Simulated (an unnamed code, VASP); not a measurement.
**One calculation of MgO, two programs**

```xyz
2
Lattice="0.0000 2.1240 2.1240 2.1240 0.0000 2.1240 2.1240 2.1240 0.0000" Properties=species:S:1:pos:R:3 pbc="T T T"
Mg    0.0000    0.0000    0.0000
O     2.1240    2.1240    2.1240
```

Alike in both runs: task single point; functional PBE; k mesh 10 × 10 × 10; occupations gaussian, width 0.02 eV; no spin polarisation.

|  | VASP | unnamed code |
| --- | --- | --- |
| version | VASP 6.6.1 | unnamed code |
| potentials or method | VASP PAW PBE potentials, release 64 (Mg_sv, O) | scalar-relativistic, plane waves, PAW |
| plane-wave cutoff (eV) | 840 | 420 |
| valence electrons in the cell | 16 | 16 |

```csv
,VASP,unnamed code,unnamed code less VASP
gap on the k mesh at the Fermi level (eV),4.50,4.50,+0.003
least direct gap on the mesh (eV),4.50,4.50,+0.003
pressure (GPa),0.7,0.6,-0.05
```

The functional is the same, so the differences come from potentials, cutoffs and numerics.

Run times:

|  | VASP | unnamed code |
| --- | --- | --- |
| wall time | not given | 2.5 s |
| run on | 1 core | 1 thread |
| processor | Intel Xeon Platinum 8375C (Ice Lake) | Arm Neoverse V2 |
| launch command | `mpirun -np 1 vasp_std > vasp.out` | `dft run input.yaml --threads 1 --pin off --max-ram 3072MiB --backend cpu --events-out ev --progress --plain --runs-dir out` |

Each run was timed once on a shared host, so it is rough. A time includes anything else that the run computed. The unnamed code was a development build. These times show the scale of the cost.
